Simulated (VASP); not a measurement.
# Zr3SiO8 (P-4m2) in VASP: notebook

The runs below take Zr3SiO8 through single point, with PBE.

Program: VASP 6.6.1. These are calculated values, not measurements. Logs are shortened: lines on timing, memory, paths and dates and some standing lists are left out, and cuts for length are marked.

### 1 The cell of the first run

It takes space group P-4m2 (No. 115, tetragonal). Conventional cell: a = 4.609 Å, b = 4.609 Å, c = 6.518 Å, α = 90.00°, β = 90.00°, γ = 90.00°. Zr (site symmetry 2mm) has 4 O at 1.41 Å within 1.9 Å. Zr (site symmetry -4m2) has 4 O at 1.41 Å within 1.9 Å. Within 1.9 Å of Si (site symmetry -4m2) lie 4 O at 1.41 Å. O (site symmetry m) has 1 Zr at 1.41 Å and 1 Si at 1.41 Å within 1.9 Å. Within 1.9 Å of O (site symmetry m) lie 2 Zr at 1.41 Å.

### 2 Single point, PBE

INCAR

```
PREC = Accurate ; ENCUT = 520
EDIFF = 1E-6 ; ISMEAR = 0
SIGMA = 0.1 ; LREAL = F
LASPH = T ; NELM = 80
ALGO = Normal ; ISIF = 2
LWAVE = F ; LCHARG = T
GGA = PE ; LELF = T
LVHAR = T ; NBANDS = 56
```

KPOINTS

```
Automatic mesh
0
Gamma
  4 4 4
```

POSCAR

```
Zr3SiO8
1.0
    4.6087512100      0.0000000000      0.0000000000
    0.0000000000      4.6087512100      0.0000000000
    0.0000000000      0.0000000000      6.5177584700
Zr Si O
3 1 8
Direct
    0.5000000000      0.0000000000      0.2500000000
    0.0000000000      0.5000000000      0.7500000000
    0.5000000000      0.5000000000      0.0000000000
    0.0000000000      0.0000000000      0.5000000000
    0.0000000000      0.7500000000      0.6250000000
    0.5000000000      0.2500000000      0.1250000000
    0.0000000000      0.2500000000      0.6250000000
    0.5000000000      0.7500000000      0.1250000000
    0.2500000000      0.0000000000      0.3750000000
    0.7500000000      0.5000000000      0.8750000000
    0.7500000000      0.0000000000      0.3750000000
    0.2500000000      0.5000000000      0.8750000000
```

Potentials or basis: VASP PAW PBE potentials, release 64 (Zr_sv, Si, O).

On the command line:

```sh
> cat potpaw_PBE.64/Zr_sv/POTCAR potpaw_PBE.64/Si/POTCAR potpaw_PBE.64/O/POTCAR > POTCAR
> mpirun -np 1 vasp_std > vasp.out
```

OUTCAR:

```text
PREC = Accurate
   ENCUT = 520
   EDIFF = 1E-6
   ISMEAR = 0
   LREAL = F
   LASPH = T
   NELM = 80
   ISIF = 2
   GGA = PE

 ion  position               nearest neighbor table
   1  0.500  0.000  0.250-   6 1.41   8 1.41   9 1.41  11 1.41   3 2.82   4 2.82   3 2.82   4 2.82

   2  0.000  0.500  0.750-   5 1.41   7 1.41  10 1.41  12 1.41   3 2.82   4 2.82   4 2.82   3 2.82

   3  0.500  0.500  0.000-   6 1.41   8 1.41  10 1.41  12 1.41   1 2.82   2 2.82   1 2.82   2 2.82

   4  0.000  0.000  0.500-   5 1.41   7 1.41   9 1.41  11 1.41   1 2.82   2 2.82   2 2.82   1 2.82

   5  0.000  0.750  0.625-   2 1.41   4 1.41
   6  0.500  0.250  0.125-   1 1.41   3 1.41
   7  0.000  0.250  0.625-   2 1.41   4 1.41
   8  0.500  0.750  0.125-   1 1.41   3 1.41
   9  0.250  0.000  0.375-   1 1.41   4 1.41
  10  0.750  0.500  0.875-   2 1.41   3 1.41
  11  0.750  0.000  0.375-   1 1.41   4 1.41
  12  0.250  0.500  0.875-   2 1.41   3 1.41

 -----------------------------------------------------------------------------
|                                                                             |
|           W    W    AA    RRRRR   N    N  II  N    N   GGGG   !!!           |
|           W    W   A  A   R    R  NN   N  II  NN   N  G    G  !!!           |
|           W    W  A    A  R    R  N N  N  II  N N  N  G       !!!           |
|           W WW W  AAAAAA  RRRRR   N  N N  II  N  N N  G  GGG   !            |
|           WW  WW  A    A  R   R   N   NN  II  N   NN  G    G                |
|           W    W  A    A  R    R  N    N  II  N    N   GGGG   !!!           |
|                                                                             |
|     The distance between some ions is very small. Please check the          |
|     nearest-neighbor list in the OUTCAR file.                               |
|     I HOPE YOU KNOW WHAT YOU ARE DOING!                                     |
|                                                                             |
 -----------------------------------------------------------------------------

  LATTYP: Found a simple tetragonal cell.
 ALAT       =     4.6087512100
 C/A-ratio  =     1.4142135631

  Lattice vectors:

 A1 = (   4.6087512100,   0.0000000000,   0.0000000000)
 A2 = (   0.0000000000,   4.6087512100,   0.0000000000)
 A3 = (   0.0000000000,   0.0000000000,   6.5177584700)

Analysis of symmetry for initial positions (statically):
=====================================================================
 Subroutine PRICEL returns:
 Original cell was already a primitive cell.

 Routine SETGRP: Setting up the symmetry group for a
 simple tetragonal supercell.

 Subroutine GETGRP returns: Found  8 space group operations
 (whereof  8 operations were pure point group operations)
 out of a pool of 16 trial point group operations.

The static configuration has the point symmetry D_2d.

Analysis of symmetry for dynamics (positions and initial velocities):
=====================================================================
 Subroutine PRICEL returns:
 Original cell was already a primitive cell.

 Routine SETGRP: Setting up the symmetry group for a
 simple tetragonal supercell.

 Subroutine GETGRP returns: Found  8 space group operations
 (whereof  8 operations were pure point group operations)
 out of a pool of 16 trial point group operations.

The dynamic configuration has the point symmetry D_2d.

 Subroutine INISYM returns: Found  8 space group operations
 (whereof  8 operations are pure point group operations),
 and found     1 'primitive' translations

----------------------------------------------------------------------------------------

                                     Primitive cell

  volume of cell :     138.4410

  direct lattice vectors                    reciprocal lattice vectors
     4.608751210  0.000000000  0.000000000     0.216978516  0.000000000  0.000000000
     0.000000000  4.608751210  0.000000000     0.000000000  0.216978516  0.000000000
     0.000000000  0.000000000  6.517758470     0.000000000  0.000000000  0.153426980

  length of vectors
     4.608751210  4.608751210  6.517758470     0.216978516  0.216978516  0.153426980

  position of ions in fractional coordinates (direct lattice)
     0.500000000  0.000000000  0.250000000
     0.000000000  0.500000000  0.750000000
     0.500000000  0.500000000  0.000000000
     0.000000000  0.000000000  0.500000000
[... 37 lines left out ...]
     0.000000000  0.000000000  0.038356745     0.000000000  0.000000000  0.250000000

  Length of vectors
     0.054244629  0.054244629  0.038356745

  Shift w.r.t. Gamma in fractional coordinates (k-lattice)
     0.000000000  0.000000000  0.000000000

 Subroutine IBZKPT returns following result:
 ===========================================

 Found     18 irreducible k-points:

 Following reciprocal coordinates:
            Coordinates               Weight
  0.000000  0.000000  0.000000      1.000000
  0.250000  0.000000  0.000000      4.000000
  0.500000  0.000000  0.000000      2.000000
  0.250000  0.250000  0.000000      4.000000
  0.500000  0.250000  0.000000      4.000000
  0.500000  0.500000  0.000000      1.000000
[... 10 lines left out ...]
  0.500000  0.250000  0.500000      4.000000
  0.500000  0.500000  0.500000      1.000000
   k-points           NKPTS =     18   k-points in BZ     NKDIM =     18   number of bands    NBANDS=     56
   number of dos      NEDOS =    301   number of ions     NIONS =     12
   total plane-waves  NPLWV =  62208
   dimension x,y,z NGX =    36 NGY =   36 NGZ =   48
   dimension x,y,z NGXF=    72 NGYF=   72 NGZF=   96
   ions per type =               3   1   8
   NGX,Y,Z   is equivalent  to a cutoff of  12.99, 12.99, 12.24 a.u.
   NGXF,Y,Z  is equivalent  to a cutoff of  25.97, 25.97, 24.49 a.u.
 SYSTEM =  unknown system
   PREC   = accura    normal or accurate (medium, high low for compatibility)
   ISTART =      0    job   : 0-new  1-cont  2-samecut
   ICHARG =      2    charge: 1-file 2-atom 10-const
   ISPIN  =      1    spin polarized calculation?
   LNONCOLLINEAR =      F non collinear calculations
   LSORBIT =      F    spin-orbit coupling
   LASPH  =      T    aspherical Exc in radial PAW
   ENCUT  =  520.0 eV  38.22 Ry    6.18 a.u.   8.57  8.57 12.12*2*pi/ulx,y,z
   NELM   =     80;   NELMIN=  2; NELMDL= -5     # of ELM steps
   EDIFF  = 0.1E-05   stopping-criterion for ELM
   LREAL  =      F    real-space projection
   EDIFFG = 0.1E-04   stopping-criterion for IOM
   NSW    =      0    number of steps for IOM
   IBRION =     -1    ionic relax: 0-MD 1-quasi-New 2-CG
   NFREE  =      0    steps in history (QN), initial steepest desc. (CG)
   ISIF   =      2    stress and relaxation
   ISYM   =      2    0-nonsym 1-usesym 2-fastsym
   POTIM  = 0.5000    time-step for ionic-motion
   TEBEG  =    0.0;   TEEND  =   0.0 temperature during run
   PSTRESS=    0.0 pullay stress
   NELECT =      88.0000    total number of electrons
   NUPDOWN=      -1.0000    fix difference up-down
   EMIN   =  10.00;   EMAX   =-10.00  energy-range for DOS
   EFERMI =   0.00;   METHOD = LEGACY
   ISMEAR =     0;   SIGMA  =   0.10  broadening in eV -4-tet -1-fermi 0-gaus
   EFERMI_NEDOS =   21; number of points for ismear=-14 and -15
   IALGO  =     38    algorithm
   IMIX   =      4    mixing-type and parameters
     AMIX     =   0.40;   BMIX     =  1.00
     AMIX_MAG =   1.60;   BMIX_MAG =  1.00
  volume/ion in A,a.u.               =      11.54        77.85
  Fermi-wavevector in a.u.,A,eV,Ry     =   1.407605  2.659988 26.957927  1.981352
  Thomas-Fermi vector in A             =   2.529847
   LORBIT       =      0    0 simple, 1 ext, 2 COOP (PROOUT), +10 PAW based schemes
   GGA     = PE    functional components
   LHFCALC =     F    Hartree Fock is set to
   AEXX    =    0.0000 exact exchange contribution
   IVDW    =     0    specifies the selected vdW correction
   LEPSILON=     F    determine dielectric tensor
   LRPA    =     F    only Hartree local field effects (RPA)
 non-spin polarized calculation
 Gauss-broadening in eV      SIGMA  =   0.10
  energy-cutoff  :      520.00
  volume of cell :      138.44
 maximum number of plane-waves:      3784
 NGX is ok and might be reduce to    36
   NGX = 17   NGY = 17   NGZ = 25

 number of electron      88.0000038 magnetization

 Free energy of the ion-electron system (eV)
  ---------------------------------------------------
  ext. energy  EPLUGINS =         0.00000000
  ---------------------------------------------------
  free energy    TOTEN  =        21.48112779 eV

  energy without entropy =       21.48798966  energy(sigma->0) =       21.48455873

 E-fermi :   8.4307     XC(G=0):  -9.7500

 val. band max:        8.3733272739   @ k =   0.0000   0.0000   0.5000
 cond. band min:       8.4580832037   @ k =   0.5000   0.0000   0.2500
 fundamental gap:      0.0847559298
 Fermi energy:         8.4307223197

 k-point     1 :       0.0000    0.0000    0.0000
  band No.  band energies     occupation
      1     -41.6788      2.00000
      2     -41.2803      2.00000
      3     -40.9955      2.00000
      4     -25.7394      2.00000
      5     -25.7394      2.00000
      6     -25.2010      2.00000
[... 1051 lines left out ...]
     55      16.5054      0.00000
     56      16.8080      0.00000

------------------------ aborting loop because EDIFF is reached ----------------------------------------

  FORCE on cell =-STRESS in cart. coord.  units (eV):
  Direction    XX          YY          ZZ          XY          YZ          ZX
  --------------------------------------------------------------------------------------
  -------------------------------------------------------------------------------------
  Total      341.0169425    341.0169425    341.5912320      0.0000000      0.0000000      0.0000000
  in kB     3946.5875967   3946.5875967   3953.2338468      0.0000000      0.0000000      0.0000000
  external PRESSURE =    3948.8030134 kB  Pullay stress =       0.0000000 kB

 VOLUME and BASIS-vectors are now :
 -----------------------------------------------------------------------------
  energy-cutoff  :      520.00
  volume of cell :      138.44
      direct lattice vectors                 reciprocal lattice vectors
     4.608751210  0.000000000  0.000000000     0.216978516  0.000000000  0.000000000
     0.000000000  4.608751210  0.000000000     0.000000000  0.216978516  0.000000000
     0.000000000  0.000000000  6.517758470     0.000000000  0.000000000  0.153426980

 POSITION                                       TOTAL-FORCE (eV/Angst)
 -----------------------------------------------------------------------------------
      2.30438      0.00000      1.62944        -0.000000      0.000000     -1.116225
      0.00000      2.30438      4.88832        -0.000000      0.000000      1.116225
      2.30438      2.30438      0.00000        -0.000000      0.000000      0.000000
      0.00000      0.00000      3.25888        -0.000000      0.000000      0.000000
      0.00000      3.45656      4.07360        -0.000000     32.343402    -22.819781
      2.30438      1.15219      0.81472        -0.000000     -0.050893     -0.099396
      0.00000      1.15219      4.07360        -0.000000    -32.343402    -22.819781
      2.30438      3.45656      0.81472        -0.000000      0.050893     -0.099396
      1.15219      0.00000      2.44416       -32.343402      0.000000     22.819781
      3.45656      2.30438      5.70304         0.050893      0.000000      0.099396
      3.45656      0.00000      2.44416        32.343402      0.000000     22.819781
      1.15219      2.30438      5.70304        -0.050893      0.000000      0.099396
 -----------------------------------------------------------------------------------
    total drift:                                0.000000      0.000000      0.000000

  FREE ENERGIE OF THE ION-ELECTRON SYSTEM (eV)
  ---------------------------------------------------
  free  energy   TOTEN  =        21.4811277940 eV

  energy  without entropy=       21.4879896561  energy(sigma->0) =       21.48455873
```

Wall time 1.9 min (1 thread of Intel Xeon Platinum 8488C (Sapphire Rapids), shared host); peak memory 0.29 GiB.

Results:

```
Free energy            : 21.4811 eV
Pressure               : 394.9 GPa
Largest force          : 39.583 eV/Å
Band gap on the k mesh : zero (bands 44 and 45 overlap by 0.97 eV)
```

Forces on the atoms (eV/Å):
```
Zr    0.000   0.000  -1.116
Zr    0.000   0.000   1.116
Zr    0.000   0.000   0.000
Si    0.000   0.000   0.000
O     0.000  32.343 -22.820
O     0.000  -0.051  -0.099
O     0.000 -32.343 -22.820
O     0.000   0.051  -0.099
O   -32.343   0.000  22.820
O     0.051   0.000   0.099
O    32.343   0.000  22.820
O    -0.051   0.000   0.099
```

Caveat: atoms lie so close that the PAW spheres overlap strongly, which falsifies energies and pressures; the cell stands under pressure; forces of over 1 eV/Å act on the atoms, so gaps and moduli don't describe the material at rest.

### 3 Single point, PBE

This run uses another cell than the first one, of 27.19 Å³/atom.

INCAR

```
ALGO = Normal
EDIFF = 1E-7
ENCUT = 520
GGA = PE
ISIF = 2
ISMEAR = 0
LASPH = T
LCHARG = T
LELF = T
LREAL = F
LVHAR = T
LWAVE = F
NBANDS = 56
NELM = 80
PREC = Accurate
SIGMA = 0.1
```

KPOINTS

```
k-points
0
Gamma
  2 2 2
```

POSCAR

```
Zr3SiO8
1.0
    6.1127082401      0.0000000000      0.0000000000
    0.0000000000      6.1127082401      0.0000000000
    0.0000000000      0.0000000000      8.7322477439
Zr Si O
3 1 8
Direct
    0.5000000000      0.0000000000      0.2778983734
    1.0000000000      0.5000000000      0.7221016266
    0.5000000000      0.5000000000      1.0000000000
    0.0000000000      0.0000000000      0.5000000000
    0.0000000000      0.7766374607      0.6046498115
    0.5000000000      0.2478812356      0.1381697641
    0.0000000000      0.2233625393      0.6046498115
    0.5000000000      0.7521187644      0.1381697641
    0.2233625393      0.0000000000      0.3953501885
    0.7521187644      0.5000000000      0.8618302359
    0.7766374607      0.0000000000      0.3953501885
    0.2478812356      0.5000000000      0.8618302359
```

Potentials or basis: VASP PAW PBE potentials, release 64 (Zr_sv, Si, O).

On the command line:

```sh
> cat potpaw_PBE.64/Zr_sv/POTCAR potpaw_PBE.64/Si/POTCAR potpaw_PBE.64/O/POTCAR > POTCAR
> mpirun -np 1 vasp_std > vasp.out
```

Wall time 2.1 min (1 thread of Intel Xeon Platinum 8488C (Sapphire Rapids), shared host); peak memory 0.41 GiB.

The run converged. Its results:

```
Free energy            : -107.9603 eV
Pressure               : 0.2 GPa
Largest force          : 0.039 eV/Å
Band gap on the k mesh : 4.53 eV
```

Forces on the atoms (eV/Å):
```
Zr   0.000  0.000  0.039
Zr   0.000  0.000 -0.039
Zr   0.000  0.000  0.000
Si   0.000  0.000  0.000
O    0.000 -0.005  0.007
O    0.000  0.003 -0.008
O    0.000  0.005  0.007
O    0.000 -0.003 -0.008
O    0.005  0.000 -0.007
O   -0.003  0.000  0.008
O   -0.005  0.000 -0.007
O    0.003  0.000  0.008
```

Levels at points of the mesh, in eV from the valence-band top:
| k point | band 42 | band 43 | band 44 | band 45 | band 46 | band 47 |
| --- | --- | --- | --- | --- | --- | --- |
| (0.00, 0.00, 0.00) | -0.04 | 0.00 | 0.00 | 4.53 | 4.85 | 4.93 |
| (0.50, 0.00, 0.00) | -0.28 | -0.19 | -0.15 | 4.92 | 5.18 | 5.73 |
| (0.50, 0.50, 0.00) | -0.24 | -0.24 | -0.02 | 5.41 | 5.49 | 5.49 |
| (0.00, 0.00, 0.50) | -0.27 | -0.08 | -0.08 | 4.68 | 5.12 | 5.27 |
| (0.50, 0.00, 0.50) | -0.28 | -0.02 | -0.01 | 4.97 | 5.18 | 5.71 |
| (0.50, 0.50, 0.50) | -0.44 | -0.44 | -0.10 | 5.46 | 5.75 | 5.75 |

Caveat: the k points lie up to 0.51 Å⁻¹ apart.

### 4 Single point, PBE

This run uses another cell than the first one, of 27.15 Å³/atom.

INCAR

```
PREC = Accurate ; ENCUT = 520
EDIFF = 1E-7 ; ISMEAR = 0
SIGMA = 0.1 ; LREAL = False
LASPH = True ; NELM = 60
ALGO = Normal ; ISIF = 2
LWAVE = False ; LCHARG = False
GGA = PE ; NBANDS = 56
```

KPOINTS

```
Automatic mesh
0
Gamma
  4 4 4
```

POSCAR

```
Zr3SiO8
1.0
    6.1121757038      0.0000000000      0.0000000000
    0.0000000000      6.1121757038      0.0000000000
    0.0000000000      0.0000000000      8.7218841997
Zr Si O
3 1 8
Direct
    0.5000000000      0.0000000000      0.2779130541
    0.0000000000      0.5000000000      0.7220869459
    0.5000000000      0.5000000000      0.0000000000
    0.0000000000      0.0000000000      0.5000000000
    0.0000000000      0.7765882284      0.6047080052
    0.5000000000      0.2479462073      0.1382053842
    0.0000000000      0.2234117716      0.6047080052
    0.5000000000      0.7520537927      0.1382053842
    0.2234117716      0.0000000000      0.3952919948
    0.7520537927      0.5000000000      0.8617946158
    0.7765882284      0.0000000000      0.3952919948
    0.2479462073      0.5000000000      0.8617946158
```

On the command line:

```sh
> cat potpaw_PBE.64/Zr_sv/POTCAR potpaw_PBE.64/Si/POTCAR potpaw_PBE.64/O/POTCAR > POTCAR
> mpirun -np 1 vasp_std > vasp.out
```

Run time: 4.8 min. Hardware: 1 thread of Intel Xeon Platinum 8488C (Sapphire Rapids), shared host; peak memory 0.53 GiB.

Results (log left out):

```yaml
Free_energy: -107.9738 eV
Pressure: 0.3 GPa
Largest_force: 0.032 eV/Å
Band_gap_on_the_k_mesh: 4.54 eV
```

Forces in eV/Å, atoms in the order of the input:
```
Zr   0.000  0.000  0.032
Zr   0.000  0.000 -0.032
Zr   0.000  0.000  0.000
Si   0.000  0.000  0.000
O    0.000  0.018 -0.005
O    0.000 -0.003 -0.003
O    0.000 -0.018 -0.005
O    0.000  0.003 -0.003
O   -0.018  0.000  0.005
O    0.003  0.000  0.003
O    0.018  0.000  0.005
O   -0.003  0.000  0.003
```

Stress tensor (GPa, compression positive):
```
0.26 0.00 0.00
0.00 0.26 0.00
0.00 0.00 0.34
```

Levels at points of the mesh, in eV from the valence-band top:
| k point | band 40 | band 41 | band 42 | band 43 | band 44 | band 45 | band 46 | band 47 | band 48 | band 49 |
| --- | --- | --- | --- | --- | --- | --- | --- | --- | --- | --- |
| (0.00, 0.00, 0.00) | -0.32 | -0.32 | -0.04 | 0.00 | 0.00 | 4.54 | 4.86 | 4.94 | 5.32 | 6.16 |
| (0.50, 0.00, 0.00) | -0.57 | -0.39 | -0.29 | -0.19 | -0.15 | 4.93 | 5.20 | 5.75 | 5.83 | 5.85 |
| (0.50, 0.50, 0.00) | -1.02 | -0.72 | -0.24 | -0.24 | -0.01 | 5.43 | 5.51 | 5.51 | 5.89 | 6.32 |
| (0.00, 0.00, 0.50) | -0.33 | -0.28 | -0.28 | -0.08 | -0.08 | 4.70 | 5.14 | 5.28 | 5.30 | 5.37 |
| (0.50, 0.00, 0.50) | -0.83 | -0.35 | -0.28 | -0.02 | -0.01 | 4.99 | 5.20 | 5.73 | 5.84 | 5.93 |
| (0.50, 0.50, 0.50) | -0.70 | -0.66 | -0.44 | -0.44 | -0.10 | 5.47 | 5.76 | 5.76 | 6.05 | 6.05 |

### 5 The runs side by side

```tsv
cell	k mesh	gap on the mesh (eV)	pressure (GPa)	largest force (eV/Å)
a = 4.609, b = 4.609, c = 6.518 Å, 12 atoms, atomic positions A	4 × 4 × 4	none	394.9	39.58
a = 6.113, b = 6.113, c = 8.732 Å, 12 atoms, atomic positions B	2 × 2 × 2	4.53	0.2	0.04
a = 6.112, b = 6.112, c = 8.722 Å, 12 atoms, atomic positions B	4 × 4 × 4	4.54	0.3	0.03
```

Alike in all rows: task single point; level PBE; potentials or basis VASP PAW PBE potentials, release 64 (Zr_sv, Si, O); no spin polarisation; cutoff (eV) 520; smearing gaussian 0.1 eV.

Caveats: some runs use coarse meshes; atoms lie so close that the PAW spheres overlap strongly, which falsifies energies and pressures (at least some runs); the cell stands under pressure (at least some runs); forces of over 1 eV/Å act on the atoms, so gaps and moduli don't describe the material at rest (at least some runs).

Total energies depend on the potentials used, so only differences within one code and one set of settings carry meaning.

The gap in the log of VASP goes by the Fermi energy; the results here count the filled bands.